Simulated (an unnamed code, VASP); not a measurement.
**Two plane-wave programs on BaCaTe2**

```
Ca Ba Te
1.0
     2.32917    1.34475    7.61872
    -2.32917    1.34475    7.61872
     0.00000   -2.68949    7.61872
Ca Ba Te
1 1 2
Direct
  0.00000 0.00000 0.00000
  0.50000 0.50000 0.50000
  0.25842 0.25842 0.25842
  0.74158 0.74158 0.74158
```

Alike in both runs: task single point; functional PBE; k mesh 6 × 6 × 6; no spin polarisation.

|  | VASP | unnamed code |
| --- | --- | --- |
| version | VASP 6.6.1 | unnamed code |
| potentials or method | VASP PAW PBE potentials, release 64 (Ca_sv, Ba_sv, Te) | plane waves, PAW |
| plane-wave cutoff (eV) | 520 | 420 |
| occupations | gaussian, width 0.01 eV | fixed |
| valence electrons in the cell | 32 | 52 |

|  | VASP | unnamed code | unnamed code less VASP |
| --- | --- | --- | --- |
| gap on the k mesh at the Fermi level (eV) | 1.27 | 1.34 | +0.066 |
| pressure (GPa) | 2.6 | 2.3 | -0.31 |
| traceless stress, the component that is largest in VASP (GPa) | 0.06 | 0.05 | -0.010 |
| rms of the force components (eV/Å) | 0.036 | 0.016 | -0.0204 |

Atom by atom the forces differ by 0.020 eV/Å (rms over components). VASP's potentials hold 32 valence electrons a cell and the unnamed code's 52, so a difference there can come from the potentials and not from the codes.

Spin-orbit coupling is off throughout.

Cost of the runs:

- unnamed code: 10 s of wall time on 2 threads of an Arm Neoverse N1, started by `dft run input.yaml --threads 2 --pin off --max-ram 2764MiB --backend cpu --events-out ev --progress --plain --runs-dir out`.

Each run was timed once on a shared host, so it is rough. A time includes anything else that the run computed. The unnamed code was a development build.
